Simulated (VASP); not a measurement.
Input of a VASP 6.6.1 run:

INCAR

```
SYSTEM = MgS
  ALGO = Normal
  EDIFF = 1E-6
  ENCUT = 600
  GGA = PE
  GGA_COMPAT = .False.
  ISIF = 2
  ISMEAR = 0
  LASPH = .True.
  LCHARG = .True.
  LELF = .True.
  LREAL = .False.
  LVHAR = .True.
  LWAVE = .False.
  NBANDS = 16
  NELM = 120
  PREC = Accurate
  SIGMA = 0.02
```

File KPOINTS:

```
k-points
0
Gamma
  6 6 6
  0 0 0
```

Contents of POSCAR:

```
MgS
1.0
    3.6978439124      0.0000000000      0.0000000000
    0.0000000000      3.6978439124      0.0000000000
    0.0000000000      0.0000000000      5.2295410044
Mg S
2 2
Direct
    0.0000000000      0.0000000000      0.0000000000
    0.5000000000      0.5000000000      0.5000000000
    0.5000000000      0.5000000000      0.0000000000
    0.0000000000      0.0000000000      0.5000000000
```

Potentials or basis: VASP PAW PBE potentials, release 64 (Mg, S).

Command:

```console
$ cat potpaw_PBE.64/Mg/POTCAR potpaw_PBE.64/S/POTCAR > POTCAR
$ mpirun -np 1 vasp_std > vasp.out
```

Predict the band gap on the k mesh.

2.74 eV.

Estimate the pressure.

-0.3 GPa.

A k mesh can miss the band edges.

Run time: the PBE single point behind this (4 atoms in its input) took 70 s on one MPI rank of Intel Xeon 8481C. The host was shared with other jobs, which can slow a run.
